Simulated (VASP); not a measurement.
# SrTiO3 (Pm-3m) in VASP: further runs

SrTiO3 is run at these levels: PBEsol; tasks: single point.

All numbers are computed with VASP 6.6.1; they aren't measurements. Logs are shortened: lines on timing, memory, paths and dates and some standing lists are left out, and cuts for length are marked.

## Step 1: The cell of the first run

The structure is cubic, space group Pm-3m (No. 221). Conventional cell: a = 3.865 Å, b = 3.865 Å, c = 3.865 Å, α = 90.00°, β = 90.00°, γ = 90.00°. Sr (site symmetry m-3m) has 12 O at 2.73 Å and 8 Ti at 3.35 Å within 3.6 Å. Ti (site symmetry m-3m) has 6 O at 1.93 Å within 2.6 Å. O (site symmetry 4/mmm) has 2 Ti at 1.93 Å within 2.6 Å.

## Step 2: Single point, PBEsol

INCAR reads:

```
SYSTEM = SrTiO3
ALGO = Normal
EDIFF = 1E-6
ENCUT = 600
GGA = PS
GGA_COMPAT = .False.
ISIF = 2
ISMEAR = 0
LASPH = .True.
LCHARG = .False.
LREAL = .False.
LWAVE = .False.
NBANDS = 28
NELM = 120
PREC = Accurate
SIGMA = 0.01
```

KPOINTS reads:

```
k-points
0
Gamma
  6 6 6
  0 0 0
```

POSCAR reads:

```
SrTiO3
1.0
    3.8645686053      0.0000000000      0.0000000000
    0.0000000000      3.8645686053      0.0000000000
    0.0000000000      0.0000000000      3.8645686053
Sr Ti O
1 1 3
Direct
    0.5000000000      0.5000000000      0.5000000000
    0.0000000000      0.0000000000      0.0000000000
    0.5000000000      0.0000000000      0.0000000000
    0.0000000000      0.5000000000      0.0000000000
    0.0000000000      0.0000000000      0.5000000000
```

Potentials or basis: VASP PAW PBE potentials, release 64 (Sr_sv, Ti_sv, O).

Run with:

```
$ cat potpaw_PBE.64/Sr_sv/POTCAR potpaw_PBE.64/Ti_sv/POTCAR potpaw_PBE.64/O/POTCAR > POTCAR
$ mpirun -np 1 vasp_std > vasp.out
```

OUTCAR:

```text
SYSTEM = SrTiO3
   EDIFF = 1E-6
   ENCUT = 600
   GGA = PS
   ISIF = 2
   ISMEAR = 0
   LASPH = .True.
   LREAL = .False.
   NELM = 120
   PREC = Accurate

 ion  position               nearest neighbor table
   1  0.500  0.500  0.500-   3 2.73   4 2.73   5 2.73   3 2.73   4 2.73   3 2.73   5 2.73   3 2.73
                             4 2.73   5 2.73   4 2.73   5 2.73   2 3.35   2 3.35   2 3.35   2 3.35
   2  0.000  0.000  0.000-   3 1.93   4 1.93   5 1.93   5 1.93   4 1.93   3 1.93   1 3.35   1 3.35
                             1 3.35   1 3.35   1 3.35   1 3.35   1 3.35   1 3.35
   3  0.500  0.000  0.000-   2 1.93   2 1.93   1 2.73   1 2.73   1 2.73   1 2.73
   4  0.000  0.500  0.000-   2 1.93   2 1.93   1 2.73   1 2.73   1 2.73   1 2.73
   5  0.000  0.000  0.500-   2 1.93   2 1.93   1 2.73   1 2.73   1 2.73   1 2.73

  LATTYP: Found a simple cubic cell.
 ALAT       =     3.8645686053

  Lattice vectors:

 A1 = (   3.8645686053,   0.0000000000,   0.0000000000)
 A2 = (   0.0000000000,   3.8645686053,   0.0000000000)
 A3 = (   0.0000000000,   0.0000000000,   3.8645686053)

Analysis of symmetry for initial positions (statically):
=====================================================================
 Subroutine PRICEL returns:
 Original cell was already a primitive cell.

 Routine SETGRP: Setting up the symmetry group for a
 simple cubic supercell.

 Subroutine GETGRP returns: Found 48 space group operations
 (whereof 48 operations were pure point group operations)
 out of a pool of 48 trial point group operations.

The static configuration has the point symmetry O_h .

Analysis of symmetry for dynamics (positions and initial velocities):
=====================================================================
 Subroutine PRICEL returns:
 Original cell was already a primitive cell.

 Routine SETGRP: Setting up the symmetry group for a
 simple cubic supercell.

 Subroutine GETGRP returns: Found 48 space group operations
 (whereof 48 operations were pure point group operations)
 out of a pool of 48 trial point group operations.

The dynamic configuration has the point symmetry O_h .

 Subroutine INISYM returns: Found 48 space group operations
 (whereof 48 operations are pure point group operations),
 and found     1 'primitive' translations

----------------------------------------------------------------------------------------

                                     Primitive cell

  volume of cell :      57.7169

  direct lattice vectors                    reciprocal lattice vectors
     3.864568605  0.000000000  0.000000000     0.258761094  0.000000000  0.000000000
     0.000000000  3.864568605  0.000000000     0.000000000  0.258761094  0.000000000
     0.000000000  0.000000000  3.864568605     0.000000000  0.000000000  0.258761094

  length of vectors
     3.864568605  3.864568605  3.864568605     0.258761094  0.258761094  0.258761094

  position of ions in fractional coordinates (direct lattice)
     0.500000000  0.500000000  0.500000000
     0.000000000  0.000000000  0.000000000
     0.500000000  0.000000000  0.000000000
     0.000000000  0.500000000  0.000000000
     0.000000000  0.000000000  0.500000000

  ion indices of the primitive-cell ions
   primitive index   ion index
                 1           1
                 2           2
                 3           3
                 4           4
                 5           5

----------------------------------------------------------------------------------------

 KPOINTS: k-points

Automatic generation of k-mesh.
 Grid dimensions read from file:
 generate k-points for:    6    6    6

 Generating k-lattice:

  Cartesian coordinates                     Fractional coordinates (reciprocal lattice)
     0.043126849  0.000000000  0.000000000     0.166666667  0.000000000  0.000000000
     0.000000000  0.043126849  0.000000000     0.000000000  0.166666667  0.000000000
     0.000000000  0.000000000  0.043126849     0.000000000  0.000000000  0.166666667

  Length of vectors
     0.043126849  0.043126849  0.043126849

  Shift w.r.t. Gamma in fractional coordinates (k-lattice)
     0.000000000  0.000000000  0.000000000

 Subroutine IBZKPT returns following result:
 ===========================================

 Found     20 irreducible k-points:

 Following reciprocal coordinates:
            Coordinates               Weight
  0.000000  0.000000  0.000000      1.000000
  0.166667  0.000000  0.000000      6.000000
  0.333333  0.000000  0.000000      6.000000
  0.500000  0.000000  0.000000      3.000000
  0.166667  0.166667  0.000000     12.000000
  0.333333  0.166667  0.000000     24.000000
[... 12 lines left out ...]
  0.500000  0.500000  0.333333      6.000000
  0.500000  0.500000  0.500000      1.000000
   k-points           NKPTS =     20   k-points in BZ     NKDIM =     20   number of bands    NBANDS=     28
   number of dos      NEDOS =    301   number of ions     NIONS =      5
   total plane-waves  NPLWV =  32768
   dimension x,y,z NGX =    32 NGY =   32 NGZ =   32
   dimension x,y,z NGXF=    64 NGYF=   64 NGZF=   64
   ions per type =               1   1   3
   NGX,Y,Z   is equivalent  to a cutoff of  13.77, 13.77, 13.77 a.u.
   NGXF,Y,Z  is equivalent  to a cutoff of  27.53, 27.53, 27.53 a.u.
 SYSTEM =  SrTiO3
   PREC   = accura    normal or accurate (medium, high low for compatibility)
   ISTART =      0    job   : 0-new  1-cont  2-samecut
   ICHARG =      2    charge: 1-file 2-atom 10-const
   ISPIN  =      1    spin polarized calculation?
   LNONCOLLINEAR =      F non collinear calculations
   LSORBIT =      F    spin-orbit coupling
   LASPH  =      T    aspherical Exc in radial PAW
   ENCUT  =  600.0 eV  44.10 Ry    6.64 a.u.   7.72  7.72  7.72*2*pi/ulx,y,z
   NELM   =    120;   NELMIN=  2; NELMDL= -5     # of ELM steps
   EDIFF  = 0.1E-05   stopping-criterion for ELM
   LREAL  =      F    real-space projection
   EDIFFG = 0.1E-04   stopping-criterion for IOM
   NSW    =      0    number of steps for IOM
   IBRION =     -1    ionic relax: 0-MD 1-quasi-New 2-CG
   NFREE  =      0    steps in history (QN), initial steepest desc. (CG)
   ISIF   =      2    stress and relaxation
   ISYM   =      2    0-nonsym 1-usesym 2-fastsym
   POTIM  = 0.5000    time-step for ionic-motion
   TEBEG  =    0.0;   TEEND  =   0.0 temperature during run
   PSTRESS=    0.0 pullay stress
   NELECT =      40.0000    total number of electrons
   NUPDOWN=      -1.0000    fix difference up-down
   EMIN   =  10.00;   EMAX   =-10.00  energy-range for DOS
   EFERMI =   0.00;   METHOD = LEGACY
   ISMEAR =     0;   SIGMA  =   0.01  broadening in eV -4-tet -1-fermi 0-gaus
   EFERMI_NEDOS =   21; number of points for ismear=-14 and -15
   IALGO  =     38    algorithm
   IMIX   =      4    mixing-type and parameters
     AMIX     =   0.40;   BMIX     =  1.00
     AMIX_MAG =   1.60;   BMIX_MAG =  1.00
  volume/ion in A,a.u.               =      11.54        77.90
  Fermi-wavevector in a.u.,A,eV,Ry     =   1.448751  2.737743 28.556996  2.098880
  Thomas-Fermi vector in A             =   2.566556
   LORBIT       =      0    0 simple, 1 ext, 2 COOP (PROOUT), +10 PAW based schemes
   GGA     = PS    functional components
   LHFCALC =     F    Hartree Fock is set to
   AEXX    =    0.0000 exact exchange contribution
   IVDW    =     0    specifies the selected vdW correction
   LEPSILON=     F    determine dielectric tensor
   LRPA    =     F    only Hartree local field effects (RPA)
 non-spin polarized calculation
 Gauss-broadening in eV      SIGMA  =   0.01
  energy-cutoff  :      600.00
  volume of cell :       57.72
 maximum number of plane-waves:      1956
 NGX is ok and might be reduce to    32

 number of electron      39.9999994 magnetization

 Free energy of the ion-electron system (eV)
  ---------------------------------------------------
  ext. energy  EPLUGINS =         0.00000000
  ---------------------------------------------------
  free energy    TOTEN  =       -41.99949689 eV

  energy without entropy =      -41.99949689  energy(sigma->0) =      -41.99949689

 E-fermi :   4.4073     XC(G=0): -11.7067

 val. band max:        4.2844173006   @ k =   0.5000   0.5000   0.5000
 cond. band min:       6.1381786461   @ k =   0.0000   0.0000   0.0000
 fundamental gap:      1.8537613455
 Fermi energy:         4.4073397859

 k-point     1 :       0.0000    0.0000    0.0000
  band No.  band energies     occupation
      1     -51.7884      2.00000
      2     -28.2685      2.00000
      3     -28.1731      2.00000
      4     -28.1731      2.00000
      5     -28.1731      2.00000
      6     -13.1900      2.00000
[... 20 lines left out ...]
     27       9.5968      0.00000
     28      10.5842      0.00000

 k-point     2 :       0.1667    0.0000    0.0000
  band No.  band energies     occupation
      1     -51.7879      2.00000
      2     -28.3029      2.00000
      3     -28.1722      2.00000
      4     -28.1722      2.00000
      5     -28.1526      2.00000
      6     -13.2125      2.00000
[... 20 lines left out ...]
     27      10.0957      0.00000
     28      11.2518      0.00000

 k-point     3 :       0.3333    0.0000    0.0000
  band No.  band energies     occupation
      1     -51.7869      2.00000
      2     -28.3577      2.00000
      3     -28.1704      2.00000
      4     -28.1704      2.00000
      5     -28.1253      2.00000
      6     -13.3535      2.00000
[... 20 lines left out ...]
     27      11.1592      0.00000
     28      12.4570      0.00000

 k-point     4 :       0.5000    0.0000    0.0000
  band No.  band energies     occupation
      1     -51.7865      2.00000
      2     -28.3823      2.00000
      3     -28.1695      2.00000
      4     -28.1695      2.00000
      5     -28.1142      2.00000
      6     -13.4444      2.00000
[... 454 lines left out ...]
     27      12.3356      0.00000
     28      12.7699      0.00000

 k-point    19 :       0.5000    0.5000    0.3333
  band No.  band energies     occupation
      1     -51.7832      2.00000
      2     -28.2519      2.00000
      3     -28.2519      2.00000
      4     -28.2298      2.00000
      5     -28.2001      2.00000
      6     -11.9454      2.00000
[... 20 lines left out ...]
     27      12.4750      0.00000
     28      13.0762      0.00000

 k-point    20 :       0.5000    0.5000    0.5000
  band No.  band energies     occupation
      1     -51.7827      2.00000
      2     -28.2507      2.00000
      3     -28.2507      2.00000
      4     -28.2507      2.00000
      5     -28.1945      2.00000
      6     -11.7348      2.00000
[... 20 lines left out ...]
     27      13.0758      0.00000
     28      13.0758      0.00000

------------------------ aborting loop because EDIFF is reached ----------------------------------------

  FORCE on cell =-STRESS in cart. coord.  units (eV):
  Direction    XX          YY          ZZ          XY          YZ          ZX
  --------------------------------------------------------------------------------------
  -------------------------------------------------------------------------------------
  Total        1.6336833      1.6336833      1.6336833      0.0000000     -0.0000000      0.0000000
  in kB       45.3498026     45.3498026     45.3498026      0.0000000     -0.0000000      0.0000000
  external PRESSURE =      45.3498026 kB  Pullay stress =       0.0000000 kB

 VOLUME and BASIS-vectors are now :
 -----------------------------------------------------------------------------
  energy-cutoff  :      600.00
  volume of cell :       57.72
      direct lattice vectors                 reciprocal lattice vectors
     3.864568605  0.000000000  0.000000000     0.258761094  0.000000000  0.000000000
     0.000000000  3.864568605  0.000000000     0.000000000  0.258761094  0.000000000
     0.000000000  0.000000000  3.864568605     0.000000000  0.000000000  0.258761094

 POSITION                                       TOTAL-FORCE (eV/Angst)
 -----------------------------------------------------------------------------------
      1.93228      1.93228      1.93228         0.000000      0.000000      0.000000
      0.00000      0.00000      0.00000         0.000000      0.000000      0.000000
      1.93228      0.00000      0.00000         0.000000      0.000000      0.000000
      0.00000      1.93228      0.00000         0.000000      0.000000      0.000000
      0.00000      0.00000      1.93228         0.000000      0.000000      0.000000
 -----------------------------------------------------------------------------------
    total drift:                                0.000000      0.000000     -0.000000

  FREE ENERGIE OF THE ION-ELECTRON SYSTEM (eV)
  ---------------------------------------------------
  free  energy   TOTEN  =       -41.9994968875 eV

  energy  without entropy=      -41.9994968875  energy(sigma->0) =      -41.99949689
```

Wall time 29 s (1 thread of Intel Xeon (Emerald Rapids), shared host); peak memory 0.2 GiB.

Results:

```yaml
Free_energy: -41.9995 eV
Pressure: 4.5 GPa
Band_gap_on_the_k_mesh: 1.85 eV (least direct gap 2.19 eV)
```

Caveat: the cell stands under pressure; the PAW data sets were made with another functional, which shifts forces and pressure a little.

## Step 3: Single point, PBEsol

This run uses another cell than the first one, of 11.78 Å³/atom.

INCAR reads:

```
SYSTEM = SrTiO3
PREC = Accurate
ENCUT = 600
EDIFF = 1E-6
ISMEAR = -1
SIGMA = 0.08
LREAL = .FALSE.
LASPH = .TRUE.
NELM = 120
ALGO = Normal
ISIF = 2
LWAVE = .FALSE.
LCHARG = .TRUE.
GGA = PS
LELF = .TRUE.
LVHAR = .TRUE.
NBANDS = 28
GGA_COMPAT = .FALSE.
```

KPOINTS reads:

```
regular mesh
0
G
  8 8 8
  0 0 0
```

POSCAR, as its differences from that of step 2:

```diff
@@ -2,5 +2,5 @@
 1.0
-    3.8645686053      0.0000000000      0.0000000000
-    0.0000000000      3.8645686053      0.0000000000
-    0.0000000000      0.0000000000      3.8645686053
+    3.8911204622      0.0000000000      0.0000000000
+    0.0000000000      3.8911204622      0.0000000000
+    0.0000000000      0.0000000000      3.8911204622
 Sr Ti O
```

Potentials or basis: VASP PAW PBE potentials, release 64 (Sr_sv, Ti_sv, O).

Run with:

```
$ cat potpaw_PBE.64/Sr_sv/POTCAR potpaw_PBE.64/Ti_sv/POTCAR potpaw_PBE.64/O/POTCAR > POTCAR
$ mpirun -np 1 vasp_std > vasp.out
```

OUTCAR:

```text
SYSTEM = SrTiO3
   PREC = Accurate
   ENCUT = 600
   EDIFF = 1E-6
   ISMEAR = -1
   LREAL = .FALSE.
   LASPH = .TRUE.
   NELM = 120
   ISIF = 2
   GGA = PS

 ion  position               nearest neighbor table
   1  0.500  0.500  0.500-   3 2.75   4 2.75   5 2.75   3 2.75   4 2.75   3 2.75   5 2.75   3 2.75
                             4 2.75   5 2.75   4 2.75   5 2.75   2 3.37   2 3.37   2 3.37   2 3.37
   2  0.000  0.000  0.000-   3 1.95   4 1.95   5 1.95   5 1.95   4 1.95   3 1.95   1 3.37   1 3.37
                             1 3.37   1 3.37   1 3.37   1 3.37   1 3.37   1 3.37
[... 951 lines left out ...]
  -------------------------------------------------------------------------------------
  Total        0.1863963      0.1863963      0.1863963      0.0000000      0.0000000      0.0000000
  in kB        5.0690177      5.0690177      5.0690177      0.0000000      0.0000000      0.0000000
  external PRESSURE =       5.0690177 kB  Pullay stress =       0.0000000 kB

 VOLUME and BASIS-vectors are now :
 -----------------------------------------------------------------------------
  energy-cutoff  :      600.00
  volume of cell :       58.91
      direct lattice vectors                 reciprocal lattice vectors
     3.891120462  0.000000000  0.000000000     0.256995385  0.000000000  0.000000000
     0.000000000  3.891120462  0.000000000     0.000000000  0.256995385  0.000000000
     0.000000000  0.000000000  3.891120462     0.000000000  0.000000000  0.256995385

 POSITION                                       TOTAL-FORCE (eV/Angst)
 -----------------------------------------------------------------------------------
      1.94556      1.94556      1.94556         0.000000      0.000000      0.000000
      0.00000      0.00000      0.00000         0.000000      0.000000      0.000000
      1.94556      0.00000      0.00000         0.000000      0.000000      0.000000
      0.00000      1.94556      0.00000         0.000000      0.000000      0.000000
      0.00000      0.00000      1.94556         0.000000      0.000000      0.000000
 -----------------------------------------------------------------------------------
    total drift:                                0.000000      0.000000     -0.000000

  FREE ENERGIE OF THE ION-ELECTRON SYSTEM (eV)
  ---------------------------------------------------
  free  energy   TOTEN  =       -42.0215349547 eV

  energy  without entropy=      -42.0215333450  energy(sigma->0) =      -42.02153415
```

stdout:

```text
POSCAR found type information on POSCAR SrTiO
 POSCAR found :  3 types and       5 ions
 scaLAPACK will be used
 -----------------------------------------------------------------------------
|                                                                             |
|                                                                             |
|     You enforced a specific xc type in the INCAR file but a different       |
|     I HOPE YOU KNOW WHAT YOU ARE DOING!                                     |
|                                                                             |
 -----------------------------------------------------------------------------

 LDA part: xc-table for (Slater+PW92), standard interpolation
 POSCAR, INCAR and KPOINTS ok, starting setup
 FFT: planning ... GRIDC
 FFT: planning ... GRID_SOFT
 FFT: planning ... GRID
 WAVECAR not read
 entering main loop
```

Run time: 50 s. Hardware: 1 thread of Intel Xeon 8481C, shared host; peak memory 0.23 GiB.

What came out:

```
Free energy            : -42.0215 eV
Pressure               : 0.5 GPa
Band gap on the k mesh : 1.82 eV (least direct gap 2.17 eV)
```

Caveat: the PAW data sets were made with another functional, which shifts forces and pressure a little. A k mesh can miss the band edges.

## Step 4: Single point, PBEsol

This run uses another cell than the first one, of 11.23 Å³/atom.

INCAR reads:

```
ALGO = Normal
EDIFF = 1E-6
ENCUT = 600
GGA = PS
GGA_COMPAT = F
ISIF = 2
ISMEAR = 0
LASPH = T
LCHARG = F
LREAL = F
LWAVE = F
NBANDS = 28
NELM = 120
PREC = Accurate
SIGMA = 0.01
```

KPOINTS reads:

```
k-points
0
Gamma
  6 6 6
```

POSCAR, as its differences from that of step 3:

```diff
@@ -2,5 +2,5 @@
 1.0
-    3.8911204622      0.0000000000      0.0000000000
-    0.0000000000      3.8911204622      0.0000000000
-    0.0000000000      0.0000000000      3.8911204622
+    3.8289050314      0.0000000000      0.0000000000
+    0.0000000000      3.8289050314      0.0000000000
+    0.0000000000      0.0000000000      3.8289050314
 Sr Ti O
```

Run with:

```
$ cat potpaw_PBE.64/Sr_sv/POTCAR potpaw_PBE.64/Ti_sv/POTCAR potpaw_PBE.64/O/POTCAR > POTCAR
$ mpirun -np 1 vasp_std > vasp.out
```

It took 30 s on 1 thread of Intel Xeon (Emerald Rapids), shared host; peak memory 0.2 GiB.

It converged, with:

| Property | Result |
| --- | --- |
| Free energy | -41.9216 eV |
| Pressure | 10.6 GPa |
| Band gap on the k mesh | 1.90 eV (least direct gap 2.22 eV) |

Levels at points of the mesh, in eV from the valence-band top:
```tsv
k point	band 16	band 17	band 18	band 19	band 20	band 21	band 22	band 23	band 24	band 25
(0.00, 0.00, 0.00)	-1.29	-1.29	-0.32	-0.32	-0.32	1.90	1.90	1.90	4.74	4.74
(0.50, 0.00, 0.00)	-2.54	-2.54	-2.23	-0.73	-0.73	2.11	4.09	4.09	4.80	7.18
(0.50, 0.50, 0.00)	-3.14	-1.69	-1.65	-1.65	-0.11	4.10	4.10	4.57	5.85	8.14
(0.50, 0.50, 0.50)	-3.94	-3.94	0.00	0.00	0.00	4.85	4.85	4.85	7.10	7.10
```

Caveat: the cell stands under pressure; the PAW data sets were made with another functional, which shifts forces and pressure a little. A k mesh can miss the band edges.

## Step 5: Summary

| cell | k mesh | smearing | gap on the mesh (eV) | pressure (GPa) |
| --- | --- | --- | --- | --- |
| a = 3.865 Å, 5 atoms | 6 × 6 × 6 | gaussian 0.01 eV | 1.85 | 4.5 |
| a = 3.891 Å, 5 atoms | 8 × 8 × 8 | fermi-dirac 0.08 eV | 1.82 | 0.5 |
| a = 3.829 Å, 5 atoms | 6 × 6 × 6 | gaussian 0.01 eV | 1.90 | 10.6 |

Alike in all rows: task single point; level PBEsol; potentials or basis VASP PAW PBE potentials, release 64 (Sr_sv, Ti_sv, O); no spin polarisation; cutoff (eV) 600.

Caveats: the PAW data sets were made with another functional, which shifts forces and pressure a little; the cell stands under pressure (at least some runs).

Total energies depend on the potentials used, so only differences within one code and one set of settings carry meaning.
